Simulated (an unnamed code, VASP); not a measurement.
# BP in VASP and in the unnamed code

The input INCAR:

```
SYSTEM = BP
ALGO = Normal
DIPOL = 0.5 0.5 0.500
EDIFF = 1E-6
ENCUT = 420
GGA = PE
GGA_COMPAT = .False.
IDIPOL = 3
ISIF = 2
ISMEAR = 0
LASPH = .True.
LCHARG = .False.
LDIPOL = .True.
LREAL = .False.
LWAVE = .False.
NBANDS = 11
NELM = 120
NELMDL = -8
PREC = Accurate
SIGMA = 0.02
```

The input KPOINTS:

```
k-points
0
Gamma
  12 12 1
  0 0 0
```

The input POSCAR:

```
BP
1.0
    3.0970000000      0.0000000000      0.0000000000
   -1.5485000000      2.6820806755      0.0000000000
    0.0000000000      0.0000000000     28.0000000000
B P
1 1
Direct
    0.3333333333      0.6666666667      0.5025535714
    0.6666666667      0.3333333333      0.4974464286
```

Input for the unnamed code:

```yaml
crystal:
  lattice:
    - [3.097, 0.0, 0.0]
    - [-1.5485, 2.6820806755, 0.0]
    - [0.0, 0.0, 28.0]
  atoms:
    - { symbol: B, position: [0.3333333333, 0.6666666667, 0.5025535714] }
    - { symbol: P, position: [0.6666666667, 0.3333333333, 0.4974464286] }
  periodic: [true, true, false]
basis:
  ecutwfc: 420
kpoints:
  mp_grid: { grid: [12, 12, 1] }
hamiltonian:
  xc: pbe
scf:
  occupations: { method: gaussian, width: 0.02 }
output:
  forces: true
  stress: true
  eigenvalues: true
```

Alike in both runs: task single point; functional PBE; k mesh 12 × 12 × 1; occupations gaussian, width 0.02 eV; no spin polarisation.

```csv
,VASP,unnamed code
version,VASP 6.6.1,unnamed code
potentials or method,"VASP PAW PBE potentials, release 64 (B, P)","scalar-relativistic, plane waves, PAW"
plane-wave cutoff (eV),420,420
valence electrons in the cell,8,8
```

```tsv
	VASP	unnamed code	unnamed code less VASP
gap on the k mesh at the Fermi level (eV)	0.83	0.82	-0.014
least direct gap on the mesh (eV)	0.83	0.82	-0.014
rms of the force components (eV/Å)	0.155	0.153	-0.0016
```

Atom by atom the forces differ by 0.002 eV/Å (rms over components).

Run times:

- unnamed code: 3.5 s of wall time on 1 thread of an AMD EPYC 7R43 (Zen 3), started by `dft run input.yaml --threads 1 --pin off --max-ram 3072MiB --backend cpu --events-out ev --progress --plain --runs-dir out`.

Each run was timed once on a host shared with other jobs, which can slow it. A time includes anything else that the run computed. The unnamed code was a development build. These times show the scale of the cost.
